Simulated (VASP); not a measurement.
# Al4Si in VASP: a series of runs, part 2 of 2

VASP 6.6.1.

**5. Single point, PBE+D3(BJ)**

INCAR

```
PREC = Accurate
ENCUT = 400
EDIFF = 1E-6
ISMEAR = 0
SIGMA = 0.1
LREAL = False
LASPH = True
NELM = 120
ALGO = Normal
ISIF = 2
LWAVE = False
LCHARG = True
LDIPOL = True
IDIPOL = 3
DIPOL = 0.5 0.5 0.506
GGA = PE
IVDW = 12
LELF = True
LVHAR = True
LVACPOTAV = True
NBANDS = 16
GGA_COMPAT = False
NELMDL = -8
```

KPOINTS

```
regular mesh
0
Gamma
  12 12 1
```

POSCAR

```
Al4Si
1.0
    2.8162173067      0.0000000000      0.0000000000
   -1.4081086533      2.4389157302      0.0000000000
    0.0000000000      0.0000000000     25.8982954061
Al Si
4 1
Direct
    0.6666666667      0.3333333333      0.3282069289
    0.3333333333      0.6666666667      0.4169939231
   -0.0003865768      0.0003865768      0.5068515458
    0.6675991777      0.3324008223      0.5962554749
    0.3345886032     -0.3345886032      0.6809654552
```

Potentials or basis: VASP PAW PBE potentials, release 64 (Al, Si).

The run is started by

```console
> cat potpaw_PBE.64/Al/POTCAR potpaw_PBE.64/Si/POTCAR > POTCAR
> mpirun -np 1 vasp_std > vasp.out
```

OUTCAR:

```text
PREC = Accurate
   ENCUT = 400
   EDIFF = 1E-6
   ISMEAR = 0
   LREAL = False
   LASPH = True
   NELM = 120
   ISIF = 2
   GGA = PE
   IVDW = 12
   NELMDL = -8
 IVDW          = 12

 ion  position               nearest neighbor table
   1  0.667  0.333  0.328-   2 2.82   2 2.82   2 2.82
   2  0.333  0.667  0.417-   1 2.82   1 2.82   1 2.82   3 2.84   3 2.84   3 2.84
   3  1.000  0.000  0.507-   4 2.83   4 2.83   4 2.83   2 2.84   2 2.84   2 2.84
   4  0.668  0.332  0.596-   5 2.73   5 2.73   5 2.73   3 2.83   3 2.83   3 2.83
   5  0.335  0.665  0.681-   4 2.73   4 2.73   4 2.73

  LATTYP: Found a hexagonal cell.
 ALAT       =     2.8162173067
 C/A-ratio  =     9.1961282052

  Lattice vectors:

 A1 = (   2.8162173067,   0.0000000000,   0.0000000000)
 A2 = (  -1.4081086533,   2.4389157302,   0.0000000000)
 A3 = (   0.0000000000,   0.0000000000,  25.8982954061)

Analysis of symmetry for initial positions (statically):
=====================================================================
 Subroutine PRICEL returns:
 Original cell was already a primitive cell.

 Routine SETGRP: Setting up the symmetry group for a
 hexagonal supercell.

 Subroutine GETGRP returns: Found  2 space group operations
 (whereof  2 operations were pure point group operations)
 out of a pool of 24 trial point group operations.

The static configuration has the point symmetry C_1h.

Analysis of symmetry for dynamics (positions and initial velocities):
=====================================================================
 Subroutine PRICEL returns:
 Original cell was already a primitive cell.

 Routine SETGRP: Setting up the symmetry group for a
 hexagonal supercell.

 Subroutine GETGRP returns: Found  2 space group operations
 (whereof  2 operations were pure point group operations)
 out of a pool of 24 trial point group operations.

The dynamic configuration has the point symmetry C_1h.

 Subroutine INISYM returns: Found  2 space group operations
 (whereof  2 operations are pure point group operations),
 and found     1 'primitive' translations

[... 128 lines left out ...]
   IVDW    =    12    specifies the selected vdW correction
   LEPSILON=     F    determine dielectric tensor
   LRPA    =     F    only Hartree local field effects (RPA)
 non-spin polarized calculation
 Gauss-broadening in eV      SIGMA  =   0.10
  energy-cutoff  :      400.00
  volume of cell :      177.88
 maximum number of plane-waves:      3274
   NGX =  9   NGY =  9   NGZ = 85

 dipolmoment           0.000000      0.000000     -0.007073 electrons x Angstroem

 number of electron      16.0000000 magnetization

 dipolmoment           0.000000      0.000000      0.017085 electrons x Angstroem

 Free energy of the ion-electron system (eV)
  ---------------------------------------------------
  ext. energy  EPLUGINS =         0.00000000
  ---------------------------------------------------
  free energy    TOTEN  =       -19.26787248 eV

  energy without entropy =      -19.25491307  energy(sigma->0) =      -19.26139277

 E-fermi :   1.4003     XC(G=0):  -5.3335

 val. band max:        1.3722682471   @ k =  -0.4167   0.4167   0.0000
 cond. band min:       1.4005869914   @ k =   0.3333   0.2500   0.0000
 fundamental gap:      0.0283187443
 Fermi energy:         1.4003475571

 k-point     1 :       0.0000    0.0000    0.0000
  band No.  band energies     occupation
      1     -10.6276      2.00000
      2      -9.4919      2.00000
      3      -8.3497      2.00000
      4      -6.6760      2.00000
      5      -4.6645      2.00000
      6      -2.5818      2.00000
[... 433 lines left out ...]
      3      -4.8168      2.00000
      4      -3.1882      2.00000
      5      -1.3643      2.00000
      6      -1.1032      2.00000
[... 8 lines left out ...]
     15       6.0690      0.00000
     16       6.8198      0.00000

 [... further k-points ...]

------------------------ aborting loop because EDIFF is reached ----------------------------------------

 Edisp (eV)   -1.44024

 E8    (eV) :    -0.6525

  FORCE on cell =-STRESS in cart. coord.  units (eV):
  Direction    XX          YY          ZZ          XY          YZ          ZX
  --------------------------------------------------------------------------------------
  -------------------------------------------------------------------------------------
  Total      -1.78731    -1.78792     0.29575    -0.00052     0.00496    -0.00860
  in kB     -16.09821   -16.10366     2.66378    -0.00472     0.04472    -0.07745
  external pressure =       -9.85 kB  Pullay stress =        0.00 kB

 VOLUME and BASIS-vectors are now :
 -----------------------------------------------------------------------------
  energy-cutoff  :      400.00
  volume of cell :      177.88
      direct lattice vectors                 reciprocal lattice vectors
     2.816217307  0.000000000  0.000000000     0.355086235  0.205009133  0.000000000
    -1.408108653  2.438915730  0.000000000     0.000000000  0.410018267  0.000000000
     0.000000000  0.000000000 25.898295406     0.000000000  0.000000000  0.038612580

 POSITION                                       TOTAL-FORCE (eV/Angst)
 -----------------------------------------------------------------------------------
      1.40811      0.81297      8.50000        -0.000077      0.000045     -0.135972
     -0.00000      1.62594     10.79943        -0.001108      0.000640      0.131335
      2.81458      0.00094     13.12659         0.005124     -0.002958      0.003332
      1.41205      0.81070     15.44200        -0.002820      0.001628      0.006861
      0.00530      1.62288     17.63584        -0.001118      0.000646     -0.005556
 -----------------------------------------------------------------------------------
    total drift:                               -0.000014      0.000008      0.000057

  FREE ENERGIE OF THE ION-ELECTRON SYSTEM (eV)
  ---------------------------------------------------
  free  energy   TOTEN  =       -20.7081140680 eV

  energy  without entropy=      -20.6951546536  energy(sigma->0) =      -20.70163436

 vacuum level on the upper side and lower side of the slab         5.996         5.547
```

OSZICAR:

```text
N       E                     dE             d eps       ncg     rms          rms(c)
DAV:   1     0.340026156748E+02    0.34003E+02   -0.43683E+03  1376   0.594E+02
DAV:   2    -0.179210607944E+02   -0.51924E+02   -0.46395E+02  1952   0.110E+02
DAV:   3    -0.198495442894E+02   -0.19285E+01   -0.19056E+01  1832   0.225E+01
[... 19 lines left out ...]
DAV:  23    -0.192678254659E+02   -0.13312E-04   -0.43667E-07  1440   0.297E-03    0.108E-03
DAV:  24    -0.192678610659E+02   -0.35600E-04   -0.24951E-06  1384   0.367E-03    0.111E-03
DAV:  25    -0.192678673843E+02   -0.63184E-05   -0.19205E-07  1352   0.141E-03    0.468E-04
DAV:  26    -0.192678717360E+02   -0.43517E-05   -0.22066E-07  1232   0.109E-03    0.364E-04
DAV:  27    -0.192678724806E+02   -0.74459E-06   -0.23730E-08  1336   0.537E-04
   1 F= -.20708114E+02 E0= -.20701634E+02  d E =-.129594E-01
```

Wall time 2.8 min (1 thread of Intel Xeon 6975P-C, shared host); peak memory 0.27 GiB.

Results:

- Free energy: -20.7081 eV
- Largest force: 0.136 eV/Å
- Band gap on the k mesh: zero (bands 8 and 9 overlap by 3.74 eV)
- Dispersion energy per atom: -0.288 eV

Forces in eV/Å, atoms in the order of the input:
```
Al   0.000  0.000 -0.136
Al  -0.001  0.001  0.131
Al   0.005 -0.003  0.003
Al  -0.003  0.002  0.007
Si  -0.001  0.001 -0.006
```

**6. Relaxation of the atoms, PBE+D3(BJ)**

INCAR

```
ALGO = Normal
DIPOL = 0.5 0.5 0.506
EDIFF = 1E-7
EDIFFG = -0.03
ENCUT = 450
GGA = PE
GGA_COMPAT = F
IBRION = 2
IDIPOL = 3
ISIF = 2
ISMEAR = 0
IVDW = 12
LASPH = T
LCHARG = F
LDIPOL = T
LREAL = F
LWAVE = F
NELM = 120
NELMDL = -8
NELMIN = 4
NSW = 90
PREC = Accurate
SIGMA = 0.1
```

KPOINTS

```
k-points
0
Gamma
  12 12 1
```

POSCAR

```
Al4Si
1.0
    2.8162173067      0.0000000000      0.0000000000
   -1.4081086533      2.4389157301      0.0000000000
    0.0000000000      0.0000000000     25.8982954061
Al Si
4 1
Selective dynamics
Direct
    0.6666666667      0.3333333333      0.3282069289  F F F
    0.3333333333      0.6666666667      0.4169939231  F F F
    0.0000000000      0.0000000000      0.5052661701  T T T
    0.6666666667      0.3333333333      0.5952210528  T T T
    0.6666666667      0.3333333333      0.6848022381  T T T
```

Potentials or basis: VASP PAW PBE potentials, release 64 (Al, Si).

The run is started by

```console
> cat potpaw_PBE.64/Al/POTCAR potpaw_PBE.64/Si/POTCAR > POTCAR
> mpirun -np 1 vasp_std > vasp.out
```

OUTCAR:

```text
EDIFF = 1E-7
   EDIFFG = -0.03
   ENCUT = 450
   GGA = PE
   IBRION = 2
   ISIF = 2
   ISMEAR = 0
   IVDW = 12
   LASPH = T
   LREAL = F
   NELM = 120
   NELMDL = -8
   NELMIN = 4
   NSW = 90
   PREC = Accurate
 IVDW          = 12

 ion  position               nearest neighbor table
   1  0.667  0.333  0.328-   2 2.82   2 2.82   2 2.82
   2  0.333  0.667  0.417-   3 2.81   3 2.81   3 2.81   1 2.82   1 2.82   1 2.82
   3  0.000  0.000  0.505-   2 2.81   2 2.81   2 2.81   4 2.84   4 2.84   4 2.84
   4  0.667  0.333  0.595-   5 2.32   3 2.84   3 2.84   3 2.84
   5  0.667  0.333  0.685-   4 2.32

  LATTYP: Found a hexagonal cell.
 ALAT       =     2.8162173067
 C/A-ratio  =     9.1961282052

  Lattice vectors:

 A1 = (   2.8162173067,   0.0000000000,   0.0000000000)
 A2 = (  -1.4081086533,   2.4389157301,   0.0000000000)
 A3 = (   0.0000000000,   0.0000000000,  25.8982954061)

Analysis of symmetry for initial positions (statically):
=====================================================================
 Subroutine PRICEL returns:
 Original cell was already a primitive cell.

 Routine SETGRP: Setting up the symmetry group for a
 hexagonal supercell.

 Subroutine GETGRP returns: Found  6 space group operations
 (whereof  6 operations were pure point group operations)
 out of a pool of 24 trial point group operations.

The static configuration has the point symmetry C_3v.

Analysis of symmetry for dynamics (positions and initial velocities):
=====================================================================
 Subroutine PRICEL returns:
 Original cell was already a primitive cell.

 Routine SETGRP: Setting up the symmetry group for a
 hexagonal supercell.

 Subroutine GETGRP returns: Found  6 space group operations
 (whereof  6 operations were pure point group operations)
 out of a pool of 24 trial point group operations.

The dynamic configuration has the point symmetry C_3v.

Analysis of constrained symmetry for selective dynamics:
=====================================================================
[... 202 lines left out ...]

--------------------------------------- Ionic step        2  -------------------------------------------

 number of electron      16.0000000 magnetization

------------------------ aborting loop because EDIFF is reached ----------------------------------------
[... 75 lines left out ...]
  FREE ENERGIE OF THE ION-ELECTRON SYSTEM (eV)
  ---------------------------------------------------
  free  energy   TOTEN  =       -20.5315111315 eV

  energy  without entropy=      -20.5264152456  energy(sigma->0) =      -20.52896319

[... ionic steps 4 to 9 ...]

--------------------------------------- Ionic step       10  -------------------------------------------

 number of electron      16.0000000 magnetization

------------------------ aborting loop because EDIFF is reached ----------------------------------------
[... 81 lines left out ...]
--------------------------------------- Ionic step       12  -------------------------------------------

 number of electron      16.0000000 magnetization

 dipolmoment           0.000000      0.000000      0.019079 electrons x Angstroem

 Free energy of the ion-electron system (eV)
  ---------------------------------------------------
  ext. energy  EPLUGINS =         0.00000000
  ---------------------------------------------------
  free energy    TOTEN  =       -19.11427289 eV

  energy without entropy =      -19.10703311  energy(sigma->0) =      -19.11065300

 E-fermi :   1.4224     XC(G=0):  -5.3997

 val. band max:        1.3070831876   @ k =   0.3333   0.2500   0.0000
 cond. band min:       1.4263699116   @ k =   0.4167   0.1667   0.0000
 fundamental gap:      0.1192867241
 Fermi energy:         1.4224164133

 k-point     1 :       0.0000    0.0000    0.0000
  band No.  band energies     occupation
      1      -9.8633      2.00000
      2      -9.4336      2.00000
      3      -8.3702      2.00000
      4      -6.7204      2.00000
      5      -4.6039      2.00000
      6      -2.5711      2.00000
      7      -0.2449      2.00000
      8       2.2385      0.00000
      9       4.3967      0.00000
     10       5.4227      0.00000
     11       5.7712      0.00000
     12       7.0179      0.00000
[... 258 lines left out ...]
      1      -2.7739      2.00000
      2      -1.6595      2.00000
      3      -1.6553      2.00000
      4      -1.6540      2.00000
      5      -1.2478      2.00000
      6      -1.1172      2.00000
      7      -0.5554      2.00000
      8      -0.4666      2.00000
      9      -0.2704      2.00000
     10       0.8736      2.00000
     11       1.0649      2.00000
     12       1.7387      0.00001

------------------------ aborting loop because EDIFF is reached ----------------------------------------

 vacuum level on the upper side and lower side of the slab       (xc-potential included)         0.120        -0.370

 Edisp (eV)   -1.42630

 E8    (eV) :    -0.6463

  FORCE on cell =-STRESS in cart. coord.  units (eV):
  Direction    XX          YY          ZZ          XY          YZ          ZX
  --------------------------------------------------------------------------------------
  -------------------------------------------------------------------------------------
  Total      -0.97690    -0.97690     0.00061    -0.00000    -0.00000    -0.00000
  in kB      -8.79886    -8.79886     0.00552    -0.00000    -0.00000    -0.00000
  external pressure =       -5.86 kB  Pullay stress =        0.00 kB
[... 20 lines left out ...]
  FREE ENERGIE OF THE ION-ELECTRON SYSTEM (eV)
  ---------------------------------------------------
  free  energy   TOTEN  =       -20.5405730786 eV

  energy  without entropy=      -20.5333332959  energy(sigma->0) =      -20.53695319

 reached required accuracy - stopping structural energy minimisation

 vacuum level on the upper side and lower side of the slab         5.835         5.333
```

Run time: 6.2 min. Hardware: 1 thread of Intel Xeon 6975P-C, shared host; peak memory 0.27 GiB.

Results:

| Property | Result |
| --- | --- |
| Free energy | -20.5406 eV |
| Energy gained by relaxing | 29.3 meV/atom |
| Ionic steps | 12 |
| Band gap on the k mesh | zero (bands 8 and 9 overlap by 3.73 eV) |
| Dispersion energy per atom | -0.285 eV |

The path:
```tsv
step	energy change (eV)	largest force on free atoms (eV/Å)	pressure (GPa)
1	0.0000	1.6274	0.15
2	-0.1333	0.3300	-0.29
3	-0.1375	0.2188	-0.30
4	-0.1408	0.1262	-0.33
5	-0.1434	0.0797	-0.37
6	-0.1434	0.0784	-0.37
7	-0.1439	0.0483	-0.38
8	-0.1443	0.1161	-0.41
9	-0.1444	0.0935	-0.40
10	-0.1449	0.0819	-0.42
11	-0.1459	0.0480	-0.48
12	-0.1465	0.0298	-0.59
```

Final structure:
```xyz
5
Lattice="2.8162 0.0000 0.0000 -1.4081 2.4389 0.0000 0.0000 0.0000 25.8983" Properties=species:S:1:pos:R:3 pbc="T T T"
Al    1.4081    0.8130    8.5000
Al    0.0000    1.6259   10.7994
Al    1.4081    2.4389   13.0936
Al    1.4081    0.8130   15.3874
Si    1.4081    0.8130   17.9268
```

**7. The runs side by side**

```tsv
task	cell	cutoff (eV)	atoms held fixed (from 0)	gap on the mesh (eV)	largest force (eV/Å)
single point	a = 2.816, b = 2.816, c = 25.898 Å, angles 90.0, 90.0, 120.0°, 5 atoms, atomic positions A	400	-	none	0.04
single point	a = 2.816, b = 2.816, c = 25.898 Å, angles 90.0, 90.0, 120.0°, 5 atoms, atomic positions B	400	-	none	0.12
single point	a = 2.816, b = 2.816, c = 25.898 Å, angles 90.0, 90.0, 120.0°, 5 atoms, atomic positions C	400	-	none	0.14
single point	a = 2.816, b = 2.816, c = 25.898 Å, angles 90.0, 90.0, 120.0°, 5 atoms, atomic positions D	400	-	none	0.14
relaxation of the atoms	atoms relaxed from a = 2.816, b = 2.816, c = 25.898 Å, angles 90.0, 90.0, 120.0°, 5 atoms, atomic positions E	450	[0, 1]	none	-
```

Alike in all rows: level PBE+D3(BJ); potentials or basis VASP PAW PBE potentials, release 64 (Al, Si); no spin polarisation; k mesh 12 × 12 × 1; smearing gaussian 0.1 eV.

Absolute energies hang on the potentials; compare differences alone.

The gap in the log of VASP goes by the Fermi energy; the results here count the filled bands.